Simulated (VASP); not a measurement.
Runs of VASP 6.6.1 on Tb2PbF. The structure is that of space group P4/mmm (No. 123), or close to it. The cells are those of the table. The cell was generated, and may not be a known phase.

```csv
task,cell,k mesh,gap on the mesh (eV),pressure (GPa)
single point,"a = 4.433, b = 4.433, c = 5.946 Å, 4 atoms",10 × 10 × 8,none,0.0
single point,"a = 3.787, b = 3.787, c = 7.084 Å, 4 atoms",4 × 4 × 4,none,(a)
relaxation of cell and atoms,"relaxed from a = 3.787, b = 3.787, c = 7.084 Å, 4 atoms",4 × 4 × 4,none,-0.1
single point,"a = 4.452, b = 4.452, c = 5.950 Å, 4 atoms",4 × 4 × 4,none,-0.1
```

Alike in all rows: level PBE; potentials or basis VASP PAW PBE potentials, release 64 (Tb_3, Pb_d, F), 4f in core; no spin polarisation; cutoff (eV) 600; smearing gaussian 0.1 eV.

Question: Estimate the missing entries.

Answer: (a) 8.2.

Caveats: some runs use coarse meshes; spin-orbit coupling is left out, which moves the levels of the heavy elements; the 4f electrons are frozen in the core, so they carry no moment and show no levels; the run has no spin polarisation.

A k mesh can miss the band edges, and the runs leave out spin-orbit coupling on Pb, Tb.

A gap of «none» marks levels without a gap at the run's occupations.

Wall times with 4 atoms in the input: PBE single point (3 runs), 24 s to 2 min each; PBE cell relaxation, 2.7 min. They ran on one MPI rank of Intel Xeon 6975P-C (Granite Rapids). Launch command: `mpirun -np 1 vasp_std > vasp.out`. This isn't a like-for-like benchmark. The hosts were shared with other jobs.
